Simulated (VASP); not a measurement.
Runs of VASP 6.6.1 on Bi2Se3. The structure is that of space group R-3m (No. 166), or close to it. The cells are those of the table. 

```tsv
cell	gap on the mesh (eV)	pressure (GPa)	largest force (eV/Å)
a = 10.992 Å, angles 23.1°, 5 atoms	0.59	-4.9	0.75
a = 10.738 Å, angles 23.6°, 5 atoms	0.50	-4.2	0.54
a = 10.978 Å, angles 22.5°, 5 atoms	0.68	-3.3	0.53
a = 11.194 Å, angles 20.5°, 5 atoms	1.05	3.3	0.26
a = 11.232 Å, angles 22.0°, 5 atoms	0.77	(b)	0.76
a = 11.206 Å, angles 21.0°, 5 atoms	0.97	0.2	0.20
a = 10.203 Å, angles 23.7°, 5 atoms	0.48	2.8	0.56
a = 10.456 Å, angles 23.1°, 5 atoms	0.59	(a)	0.28
a = 10.697 Å, angles 22.0°, 5 atoms	0.80	3.0	0.39
```

Alike in all rows: task single point; level PBE; potentials or basis VASP PAW PBE potentials, release 64 (Bi_d, Se); no spin polarisation; k mesh 6 × 6 × 6; cutoff (eV) 520; smearing gaussian 0.05 eV.

Fill in the values left out.

(a) 1.3; (b) -4.1.

Caveats: spin-orbit coupling is left out, which moves the levels of the heavy elements; the cell stands under tension (at least some runs); the cell stands under pressure (at least some runs).

A k mesh can miss the band edges, and the runs leave out spin-orbit coupling on Bi, Se.

Timing: 9 timed runs behind this (PBE single point; inputs of 5 atoms) needed 6.8 to 46 min of wall time each (median 23 min), on one MPI rank of various AMD EPYC and Intel Xeon processors. Launch command: `mpirun -np 1 vasp_std > vasp.out`. The hosts were shared, so the times are rough.
